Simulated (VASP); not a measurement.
Set up this calculation in VASP 6.6.1, as the native input.

```yaml
Task: single point
Functional: PBE
Potentials_or_basis: VASP PAW PBE potentials, release 64 (Sn_d, Sb, Te)
Cutoff: 520 eV
k_mesh: 6 × 6 × 2
Occupations: gaussian, width 0.2 eV
Spin: no spin polarisation
Dipole_correction: no
Further_INCAR_settings: ALGO = Normal; EDIFF = 1e-06; NBANDS = 34
```

The structure of Sn2Sb3Te lies in POSCAR:

```
Sn2Sb3Te
1.0
    4.4300285733      0.0000000000      0.0000000000
   -2.2150142866      3.8365172840      0.0000000000
    0.0000000000      0.0000000000     10.8012859500
Sn Sb Te
2 3 1
Direct
    0.3333333333      0.6666666667      0.1763431443
    0.6666666667      0.3333333333      0.8236568557
    0.3333333333      0.6666666667      0.6648848543
    0.0000000000      0.0000000000      0.5000000000
    0.6666666667      0.3333333333      0.3351151457
    0.0000000000      0.0000000000      0.0000000000
```

These files were run (other wordings do the same):

INCAR

```
PREC = Accurate ; ENCUT = 520
EDIFF = 1E-6 ; ISMEAR = 0
SIGMA = 0.2 ; LREAL = False
LASPH = True ; NELM = 60
ALGO = Normal ; ISIF = 2
LWAVE = False ; LCHARG = False
GGA = PE ; NBANDS = 34
```

KPOINTS

```
Automatic mesh
0
Gamma
  6 6 2
```

Potentials or basis: VASP PAW PBE potentials, release 64 (Sn_d, Sb, Te).

Command:

```sh
$ cat potpaw_PBE.64/Sn_d/POTCAR potpaw_PBE.64/Sb/POTCAR potpaw_PBE.64/Te/POTCAR > POTCAR
$ mpirun -np 1 vasp_std > vasp.out
```

Results of the run:

The pressure is 0.1 GPa and the largest force is 0.022 eV/Å. The band gap on the k mesh is zero (an odd number of electrons rules out a gap without spin polarisation).

Caveat: spin-orbit coupling is left out, which moves the levels of the heavy elements; an odd number of electrons without spin polarisation forces a metal; a magnetic or distorted state may lie lower.

Wall time 110 s on 1 thread of Intel(R) Xeon(R) Platinum 8259CL CPU @ 2.50GHz (Skylake/Cascade Lake), with other jobs on the host, peak memory 0.35 GiB.
